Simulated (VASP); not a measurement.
A run of VASP 6.6.1 is set up as follows.

INCAR

```
PREC     = Accurate       # precision mode
ENCUT    = 410            # plane-wave cutoff, eV
EDIFF    = 1E-6           # SCF threshold, eV
ISMEAR   = 0              # smearing method
SIGMA    = 0.1            # smearing width, eV
LREAL    = False          # projectors in reciprocal space
LASPH    = True           # aspherical terms in the spheres
NELM     = 120            # most SCF steps
ALGO     = Normal         # electronic algorithm
ISIF     = 2              # what is computed and relaxed
LWAVE    = False          # write WAVECAR
LCHARG   = False          # write CHGCAR
LDIPOL   = True         
IDIPOL   = 3            
DIPOL    = 0.5 0.5 0.407
GGA      = PE             # functional
IVDW     = 12             # dispersion correction
NBANDS   = 27             # bands
GGA_COMPAT= False        
NELMDL   = -8
```

KPOINTS

```
Automatic mesh
0
Gamma
  9 9 1
```

POSCAR

```
GeSb
1.0
    4.0457706693      0.0000000000      0.0000000000
   -2.0228853346      3.5037401775      0.0000000000
    0.0000000000      0.0000000000     19.8341998421
Ge Sb
2 2
Direct
    0.3333333333      0.6666666667      0.2613798927
    0.6666666667      0.3333333333      0.2268808440
    1.1111111111     -0.1111111111      0.6117816670
    0.7777777778      0.2222222222      0.5285951089
```

Potentials or basis: VASP PAW PBE potentials, release 64 (Ge_d, Sb).

Run with:

```console
$ cat potpaw_PBE.64/Ge_d/POTCAR potpaw_PBE.64/Sb/POTCAR > POTCAR
$ mpirun -np 1 vasp_std > vasp.out
```

(1) Estimate the dispersion energy per atom.

(2) Estimate the largest force.

Results:

(1) -0.215 eV.

(2) 0.217 eV/Å.

Caveat: the cell differs from its parent crystal (layers slid over each other).

Time and hardware: the PBE+D3(BJ) single point behind this (4 atoms in its input) took 5.1 min of wall time on one MPI rank of Intel Xeon 8481C. The host was shared, so the time is rough.
